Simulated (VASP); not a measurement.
## HgPt: single point with LDA

Crystal: HgPt.

```
Hg Pt
1.0
     2.97100    0.00000    0.00000
     0.00000    2.97100    0.00000
     0.00000    0.00000    3.82500
Hg Pt
1 1
Direct
  0.89500 0.89500 0.89500
  0.60500 0.60500 0.60500
```

This cell differs from its parent crystal: shortest bond scaled by 0.58.

```yaml
Program: VASP 6.6.1
Task: single point
Functional: LDA
Potentials_or_basis: VASP PAW LDA potentials, release 64 (Hg, Pt)
Cutoff: 520 eV
k_mesh: 10 × 10 × 8
Occupations: fermi-dirac, width 0.05 eV
Spin: no spin polarisation
Dipole_correction: no
Further_INCAR_settings: ALGO = Normal; EDIFF = 1e-06; NBANDS = 18
```

- Pressure: 217.3 GPa
- Largest force: 74.869 eV/Å
- Band gap on the k mesh: zero (bands 11 and 12 overlap by 3.16 eV)

Forces on the atoms (eV/Å):
```
Hg   37.735  37.735  52.512
Pt  -37.735 -37.735 -52.512
```

Stress tensor (GPa, compression positive):
```
189.56 143.38 199.45
143.38 189.56 199.45
199.45 199.45 272.68
```

Levels at points of the mesh, in eV from the Fermi level:
| k point | band 7 | band 8 | band 9 | band 10 | band 11 | band 12 | band 13 | band 14 | band 15 | band 16 |
| --- | --- | --- | --- | --- | --- | --- | --- | --- | --- | --- |
| (0.00, 0.00, 0.00) | -4.28 | -3.90 | -1.99 | -1.35 | -0.55 | 4.15 | 5.78 | 11.53 | 11.65 | 12.14 |
| (0.50, 0.00, 0.00) | -4.99 | -3.67 | -3.14 | -1.70 | -0.92 | 0.57 | 6.42 | 7.65 | 12.01 | 12.51 |
| (0.50, 0.50, 0.00) | -4.16 | -3.68 | -2.51 | -0.88 | -0.17 | 1.68 | 3.00 | 5.22 | 9.71 | 10.28 |
| (0.00, 0.00, 0.50) | -5.46 | -3.44 | -2.92 | -0.89 | -0.83 | -0.41 | 10.55 | 11.07 | 12.43 | 12.76 |
| (0.50, 0.00, 0.50) | -4.41 | -3.32 | -2.03 | -1.82 | -0.99 | 0.28 | 1.58 | 3.50 | 13.95 | 14.97 |
| (0.50, 0.50, 0.50) | -5.11 | -4.35 | -1.58 | -1.04 | 2.49 | 2.80 | 2.99 | 4.40 | 5.66 | 9.44 |

Wall time 2.7 min on 1 thread of Oxide Virtual Turin-like Processor, on a shared host, peak memory 0.22 GiB.

Caveat: the cell differs from its parent crystal (shortest bond scaled by 0.58); atoms lie so close that the PAW spheres overlap strongly, which falsifies energies and pressures; the stress differs along the axes, from 190 to 273 GPa; spin-orbit coupling is left out, which moves the levels of the heavy elements; forces of over 1 eV/Å act on the atoms, so gaps and moduli don't describe the material at rest.
